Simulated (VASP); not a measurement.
A run of VASP 6.6.1 is set up as follows.

The input INCAR:

```
PREC = Accurate
ENCUT = 520
EDIFF = 1E-6
ISMEAR = 0
SIGMA = 0.01
LREAL = False
LASPH = True
NELM = 60
ALGO = Normal
ISIF = 2
LWAVE = False
LCHARG = False
GGA = PE
NBANDS = 11
```

Contents of KPOINTS:

```
Automatic mesh
0
Gamma
  6 6 6
```

Contents of POSCAR:

```
BP
1.0
   -0.0703277357      2.2887205599      2.2887205599
    2.2887205599     -0.0703277357      2.2887205599
    2.2887205599      2.2887205599     -0.0703277357
B P
1 1
Direct
   -0.0009668948     -0.0009668948     -0.0009668948
    0.2509668948      0.2509668948      0.2509668948
```

Potentials or basis: VASP PAW PBE potentials, release 64 (B, P).

Launch:

```bash
$ cat potpaw_PBE.64/B/POTCAR potpaw_PBE.64/P/POTCAR > POTCAR
$ mpirun -np 1 vasp_std > vasp.out
```

Problem. Estimate the band gap on the k mesh.

Solution. 1.12 eV, indirect (least direct gap 2.91 eV).

Problem. Predict the pressure.

Solution. -9.0 GPa.

Problem. Predict the largest force.

Solution. 0.028 eV/Å.

Stress tensor (GPa, compression positive):
```
-9.00  4.98  4.98
 4.98 -9.00  4.98
 4.98  4.98 -9.00
```

Caveat: the cell differs from its parent crystal (epitaxial 111 strain +4.0%). A k mesh can miss the band edges.

Run time: the PBE single point behind this (2 atoms in its input) took 11 s of wall time on one MPI rank of Intel Xeon 8259CL. The host was shared with other jobs.
